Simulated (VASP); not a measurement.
# Ti8SiO16 (a cell with a defect) in VASP: single point with PBE+D3(BJ)

Aim: the single point of Ti8SiO16 (a cell with a defect) with PBE+D3(BJ).

All numbers are computed with VASP 6.6.1; they aren't measurements. Logs are shortened: lines on timing, memory, paths and dates and some standing lists are left out, and cuts for length are marked.

**1. The cell of the first run**

The cell holds a defect, 25 atoms: a = 6.494 Å, b = 6.494 Å, c = 5.915 Å, α = 90.00°, β = 90.00°, γ = 90.00°.

**2. Single point, PBE+D3(BJ)**

INCAR reads:

```
PREC = Accurate
ENCUT = 520
EDIFF = 1E-7
ISMEAR = -1
SIGMA = 0.05
LREAL = Auto
LASPH = True
NELM = 60
ALGO = Normal
ISIF = 2
LWAVE = False
LCHARG = False
GGA = PE
IVDW = 12
NBANDS = 116
```

KPOINTS reads:

```
regular mesh
0
Gamma
  2 2 2
```

POSCAR reads:

```
Ti8SiO16
1.0
   -4.5922000000     -4.5922000000      0.0000000000
    4.5922000000     -4.5922000000      0.0000000000
    0.0000000000      0.0000000000      5.9148000000
Ti O Si
8 16 1
Direct
    0.5104167896      0.5186735122      0.0217140795
    0.0325541238      0.4777958286      0.2547217691
    0.5103984568      0.5189241703      0.4878059913
   -0.0497063594      0.5203904744      0.7547035133
   -0.0107495116     -0.0183165677      0.0217726450
    0.4671602177      0.0226026750      0.2547267913
   -0.0107332566     -0.0185638281      0.4877414487
    0.5493630148     -0.0200095655      0.7547111746
    0.2021903189      0.4499566162     -0.0346344487
    0.0010609202      0.1899621467      0.2550297343
    0.8031849419      0.5078870224      0.0270431207
    0.0410344557      0.7803024910      0.2545226081
    0.2021559063      0.4500865159      0.5441114575
   -0.0093543153      0.1954865775      0.7546717337
    0.8031496666      0.5082155540      0.4824062065
   -0.0006431500      0.7966980900      0.7548654072
    0.6964566558     -0.0074269338      0.0270252951
    0.4587277244      0.7200692986      0.2545160478
    0.2974852975      0.0504138389     -0.0346342326
    0.4986285627      0.3104622968      0.2550275187
    0.6964885538     -0.0077458533      0.4824326490
    0.5000642481      0.7037708946      0.7548715534
    0.2975136023      0.0502799250      0.5441087178
    0.5090327271      0.3049054327      0.7546804602
    0.2498305088      0.2501763875      0.7546589587
```

Potentials or basis: VASP PAW PBE potentials, release 64 (Ti_sv, O, Si).

Run with:

```console
> cat potpaw_PBE.64/Ti_sv/POTCAR potpaw_PBE.64/O/POTCAR potpaw_PBE.64/Si/POTCAR > POTCAR
> mpirun -np 1 vasp_std > vasp.out
```

OUTCAR:

```text
PREC = Accurate
   ENCUT = 520
   EDIFF = 1E-7
   ISMEAR = -1
   LREAL = Auto
   LASPH = True
   NELM = 60
   ISIF = 2
   GGA = PE
   IVDW = 12
 IVDW          = 12

 ion  position               nearest neighbor table
   1  0.510  0.519  0.022-  11 1.90  18 1.93  20 1.93  22 1.99   9 2.08  24 2.10   3 2.76  25 2.90

   2  0.033  0.478  0.255-  10 1.88  12 1.97  11 2.02  15 2.02  13 2.04   9 2.04
   3  0.510  0.519  0.488-  15 1.90  18 1.93  20 1.93  22 1.99  13 2.08  24 2.10   1 2.76  25 2.90

   4  0.950  0.520  0.755-  16 1.82  15 1.87  11 1.87  13 2.11   9 2.11  14 2.13  25 2.62
   5  0.989  0.982  0.022-  17 1.90  12 1.93  10 1.93  16 1.98  19 2.08  14 2.10   7 2.76  25 2.90

   6  0.467  0.023  0.255-  20 1.88  18 1.97  17 2.02  21 2.02  23 2.04  19 2.04
   7  0.989  0.981  0.488-  21 1.90  12 1.93  10 1.93  16 1.98  23 2.08  14 2.10   5 2.76  25 2.90

   8  0.549  0.980  0.755-  22 1.82  21 1.87  17 1.87  23 2.11  19 2.11  24 2.13  25 2.62
   9  0.202  0.450  0.965-  25 1.83   2 2.04   1 2.08   4 2.11
  10  0.001  0.190  0.255-   2 1.88   7 1.93   5 1.93
  11  0.803  0.508  0.027-   4 1.87   1 1.90   2 2.02
  12  0.041  0.780  0.255-   5 1.93   7 1.93   2 1.97
  13  0.202  0.450  0.544-  25 1.83   2 2.04   3 2.08   4 2.11
  14  0.991  0.195  0.755-  25 1.72   5 2.10   7 2.10   4 2.13
  15  0.803  0.508  0.482-   4 1.87   3 1.90   2 2.02
  16  0.999  0.797  0.755-   4 1.82   5 1.98   7 1.98
  17  0.696  0.993  0.027-   8 1.87   5 1.90   6 2.02
  18  0.459  0.720  0.255-   1 1.93   3 1.93   6 1.97
  19  0.297  0.050  0.965-  25 1.83   6 2.04   5 2.08   8 2.11
  20  0.499  0.310  0.255-   6 1.88   3 1.93   1 1.93
  21  0.696  0.992  0.482-   8 1.87   7 1.90   6 2.02
  22  0.500  0.704  0.755-   8 1.82   1 1.99   3 1.99
  23  0.298  0.050  0.544-  25 1.83   6 2.04   7 2.08   8 2.11
  24  0.509  0.305  0.755-  25 1.72   1 2.10   3 2.10   8 2.13
  25  0.250  0.250  0.755-  14 1.72  24 1.72  19 1.83  23 1.83  13 1.83   9 1.83   8 2.62   4 2.62
                             1 2.90   5 2.90   3 2.90   7 2.90

  LATTYP: Found a simple tetragonal cell.
 ALAT       =     6.4943515211
 C/A-ratio  =     0.9107606788

  Lattice vectors:

 A1 = (  -4.5922000000,  -4.5922000000,   0.0000000000)
 A2 = (   4.5922000000,  -4.5922000000,   0.0000000000)
 A3 = (   0.0000000000,   0.0000000000,   5.9148000000)

Analysis of symmetry for initial positions (statically):
=====================================================================
 Subroutine PRICEL returns:
 Original cell was already a primitive cell.

 Routine SETGRP: Setting up the symmetry group for a
 simple tetragonal supercell.

 Subroutine GETGRP returns: Found  1 space group operations
 (whereof  1 operations were pure point group operations)
 out of a pool of 16 trial point group operations.

The static configuration has the point symmetry C_1 .

Analysis of symmetry for dynamics (positions and initial velocities):
=====================================================================
 Subroutine PRICEL returns:
 Original cell was already a primitive cell.

 Routine SETGRP: Setting up the symmetry group for a
 simple tetragonal supercell.

 Subroutine GETGRP returns: Found  1 space group operations
 (whereof  1 operations were pure point group operations)
 out of a pool of 16 trial point group operations.

The dynamic configuration has the point symmetry C_1 .

 Subroutine INISYM returns: Found  1 space group operations
 (whereof  1 operations are pure point group operations),
 and found     1 'primitive' translations

----------------------------------------------------------------------------------------

                                     Primitive cell

  volume of cell :     249.4662

  direct lattice vectors                    reciprocal lattice vectors
    -4.592200000 -4.592200000  0.000000000    -0.108880275 -0.108880275  0.000000000
     4.592200000 -4.592200000  0.000000000     0.108880275 -0.108880275  0.000000000
     0.000000000  0.000000000  5.914800000     0.000000000  0.000000000  0.169067424

  length of vectors
     6.494351521  6.494351521  5.914800000     0.153979962  0.153979962  0.169067424

  position of ions in fractional coordinates (direct lattice)
     0.510416790  0.518673512  0.021714080
     0.032554124  0.477795829  0.254721769
     0.510398457  0.518924170  0.487805991
     0.950293641  0.520390474  0.754703513
     0.989250488  0.981683432  0.021772645
     0.467160218  0.022602675  0.254726791
[... 17 lines left out ...]
     0.509032727  0.304905433  0.754680460
     0.249830509  0.250176387  0.754658959

  ion indices of the primitive-cell ions
   primitive index   ion index
                 1           1
                 2           2
                 3           3
                 4           4
                 5           5
                 6           6
[... 17 lines left out ...]
                24          24
                25          25

----------------------------------------------------------------------------------------

 KPOINTS: regular mesh

Automatic generation of k-mesh.
 Grid dimensions read from file:
 generate k-points for:    2    2    2

 Generating k-lattice:

  Cartesian coordinates                     Fractional coordinates (reciprocal lattice)
    -0.054440138 -0.054440138  0.000000000     0.500000000  0.000000000  0.000000000
     0.054440138 -0.054440138  0.000000000     0.000000000  0.500000000  0.000000000
     0.000000000  0.000000000  0.084533712     0.000000000  0.000000000  0.500000000

  Length of vectors
     0.076989981  0.076989981  0.084533712

  Shift w.r.t. Gamma in fractional coordinates (k-lattice)
     0.000000000  0.000000000  0.000000000

 Subroutine IBZKPT returns following result:
 ===========================================

 Found      8 irreducible k-points:

 Following reciprocal coordinates:
            Coordinates               Weight
  0.000000  0.000000  0.000000      1.000000
  0.500000  0.000000  0.000000      1.000000
  0.000000  0.500000  0.000000      1.000000
  0.500000  0.500000  0.000000      1.000000
  0.000000  0.000000  0.500000      1.000000
  0.500000  0.000000  0.500000      1.000000
  0.000000  0.500000  0.500000      1.000000
  0.500000  0.500000  0.500000      1.000000
   k-points           NKPTS =      8   k-points in BZ     NKDIM =      8   number of bands    NBANDS=    116
   number of dos      NEDOS =    301   number of ions     NIONS =     25
   total plane-waves  NPLWV = 110592
   dimension x,y,z NGX =    48 NGY =   48 NGZ =   48
   dimension x,y,z NGXF=    96 NGYF=   96 NGZF=   96
   ions per type =               8  16   1
   NGX,Y,Z   is equivalent  to a cutoff of  12.29, 12.29, 13.49 a.u.
   NGXF,Y,Z  is equivalent  to a cutoff of  24.57, 24.57, 26.98 a.u.
 SYSTEM =  unknown system
   PREC   = accura    normal or accurate (medium, high low for compatibility)
   ISTART =      0    job   : 0-new  1-cont  2-samecut
   ICHARG =      2    charge: 1-file 2-atom 10-const
   ISPIN  =      1    spin polarized calculation?
   LNONCOLLINEAR =      F non collinear calculations
   LSORBIT =      F    spin-orbit coupling
   LASPH  =      T    aspherical Exc in radial PAW
   ENCUT  =  520.0 eV  38.22 Ry    6.18 a.u.  12.08 12.08 11.00*2*pi/ulx,y,z
   NELM   =     60;   NELMIN=  2; NELMDL= -5     # of ELM steps
   EDIFF  = 0.1E-06   stopping-criterion for ELM
   LREAL  =      T    real-space projection
   EDIFFG = 0.1E-05   stopping-criterion for IOM
   NSW    =      0    number of steps for IOM
   IBRION =     -1    ionic relax: 0-MD 1-quasi-New 2-CG
   NFREE  =      0    steps in history (QN), initial steepest desc. (CG)
   ISIF   =      2    stress and relaxation
   ISYM   =      2    0-nonsym 1-usesym 2-fastsym
   POTIM  = 0.5000    time-step for ionic-motion
   TEBEG  =    0.0;   TEEND  =   0.0 temperature during run
   PSTRESS=    0.0 pullay stress
   NELECT =     196.0000    total number of electrons
   NUPDOWN=      -1.0000    fix difference up-down
   EMIN   =  10.00;   EMAX   =-10.00  energy-range for DOS
   EFERMI =   0.00;   METHOD = LEGACY
   ISMEAR =    -1;   SIGMA  =   0.05  broadening in eV -4-tet -1-fermi 0-gaus
   EFERMI_NEDOS =   21; number of points for ismear=-14 and -15
   IALGO  =     38    algorithm
   IMIX   =      4    mixing-type and parameters
     AMIX     =   0.40;   BMIX     =  1.00
     AMIX_MAG =   1.60;   BMIX_MAG =  1.00
  volume/ion in A,a.u.               =       9.98        67.34
  Fermi-wavevector in a.u.,A,eV,Ry     =   1.510624  2.854665 31.048278  2.281984
  Thomas-Fermi vector in A             =   2.620789
   LORBIT       =      0    0 simple, 1 ext, 2 COOP (PROOUT), +10 PAW based schemes
   GGA     = PE    functional components
   LHFCALC =     F    Hartree Fock is set to
   AEXX    =    0.0000 exact exchange contribution
   IVDW    =    12    specifies the selected vdW correction
   LEPSILON=     F    determine dielectric tensor
   LRPA    =     F    only Hartree local field effects (RPA)
 non-spin polarized calculation
  energy-cutoff  :      520.00
  volume of cell :      249.47
 maximum number of plane-waves:      6748
   NGX = 25   NGY = 25   NGZ = 21

 number of electron     196.0000032 magnetization

 Free energy of the ion-electron system (eV)
  ---------------------------------------------------
  ext. energy  EPLUGINS =         0.00000000
  ---------------------------------------------------
  free energy    TOTEN  =      -219.23293099 eV

  energy without entropy =     -219.08410529  energy(sigma->0) =     -219.15851814

 E-fermi :   8.3572     XC(G=0): -11.6606

 val. band max:        8.3504851021   @ k =   0.0000   0.5000   0.5000
 cond. band min:       8.3605494405   @ k =   0.0000   0.0000   0.5000
 fundamental gap:      0.0100643385
 Fermi energy:         8.3571828991

 k-point     1 :       0.0000    0.0000    0.0000
  band No.  band energies     occupation
      1     -50.4730      2.00000
      2     -50.4721      2.00000
      3     -50.3661      2.00000
      4     -50.3652      2.00000
      5     -50.2350      2.00000
      6     -50.2338      2.00000
[... 102 lines left out ...]
    109       9.1566      0.00000
    110       9.4295      0.00000
[... 789 lines left out ...]
    109       9.2634      0.00000
    110       9.3052      0.00000
 [bands above 110 left out]

------------------------ aborting loop because EDIFF is reached ----------------------------------------

 Edisp (eV)   -6.76177

 E8    (eV) :    -2.6946

  FORCE on cell =-STRESS in cart. coord.  units (eV):
  Direction    XX          YY          ZZ          XY          YZ          ZX
  --------------------------------------------------------------------------------------
  -------------------------------------------------------------------------------------
  Total      11.73999    18.61198     9.11414    -2.30812     0.00986     0.00507
  in kB      75.39916   119.53403    58.53490   -14.82373     0.06335     0.03254
  external pressure =       84.49 kB  Pullay stress =        0.00 kB

 VOLUME and BASIS-vectors are now :
 -----------------------------------------------------------------------------
  energy-cutoff  :      520.00
  volume of cell :      249.47
      direct lattice vectors                 reciprocal lattice vectors
    -4.592200000 -4.592200000  0.000000000    -0.108880275 -0.108880275  0.000000000
     4.592200000 -4.592200000  0.000000000     0.108880275 -0.108880275  0.000000000
     0.000000000  0.000000000  5.914800000     0.000000000  0.000000000  0.169067424

 POSITION                                       TOTAL-FORCE (eV/Angst)
 -----------------------------------------------------------------------------------
      0.03792     -4.72579      0.12843         0.009267      0.013728     -0.039703
      2.04464     -2.34363      1.50663        -0.013921     -0.027549      0.001793
      0.03915     -4.72686      2.88527         0.010400      0.012633      0.043347
     -1.97420     -6.75368      4.46392        -0.050788      0.005011     -0.000695
     -0.03475     -9.05092      0.12878        -0.005949     -0.020585     -0.040332
     -2.04150     -2.24909      1.50666         0.020937      0.029983      0.002334
[... 17 lines left out ...]
     -0.93739     -3.73777      4.46378        -0.030058     -0.029825     -0.003964
      0.00159     -2.29613      4.46366         0.000530      0.000743      0.001735
 -----------------------------------------------------------------------------------
    total drift:                               -0.010588     -0.005604      0.035109

  FREE ENERGIE OF THE ION-ELECTRON SYSTEM (eV)
  ---------------------------------------------------
  free  energy   TOTEN  =      -225.9946999087 eV

  energy  without entropy=     -225.8458742087  energy(sigma->0) =     -225.92028706
```

Wall time 9 min (1 thread of AMD EPYC 7R13 (Zen 3), shared host); peak memory 0.38 GiB.

Results:

- Free energy: -225.9947 eV
- Pressure: 8.4 GPa
- Largest force: 0.057 eV/Å
- Band gap on the k mesh: zero (bands 98 and 99 overlap by 0.39 eV)
- Dispersion energy per atom: -0.270 eV

Forces on the atoms (eV/Å):
```
Ti   0.009  0.014 -0.040
Ti  -0.014 -0.028  0.002
Ti   0.010  0.013  0.043
Ti  -0.051  0.005 -0.001
Ti  -0.006 -0.021 -0.040
Ti   0.021  0.030  0.002
Ti  -0.015 -0.014  0.045
Ti   0.051 -0.009  0.001
O    0.002  0.004  0.016
O    0.003 -0.001 -0.001
O    0.010  0.001  0.049
O   -0.030  0.013  0.001
O    0.001  0.004 -0.018
O    0.030  0.034 -0.003
O    0.008  0.002 -0.054
O    0.019 -0.021  0.003
O   -0.013 -0.003  0.051
O    0.030 -0.012  0.001
O    0.002 -0.003  0.014
O   -0.005  0.003 -0.002
O   -0.012 -0.002 -0.056
O   -0.024  0.024  0.004
O    0.002 -0.005 -0.017
O   -0.030 -0.030 -0.004
Si   0.001  0.001  0.002
```

Caveat: the k points lie up to 0.53 Å⁻¹ apart; semilocal functionals often make such compounds metallic where correlation or magnetic order opens a gap, which also shifts bond lengths.
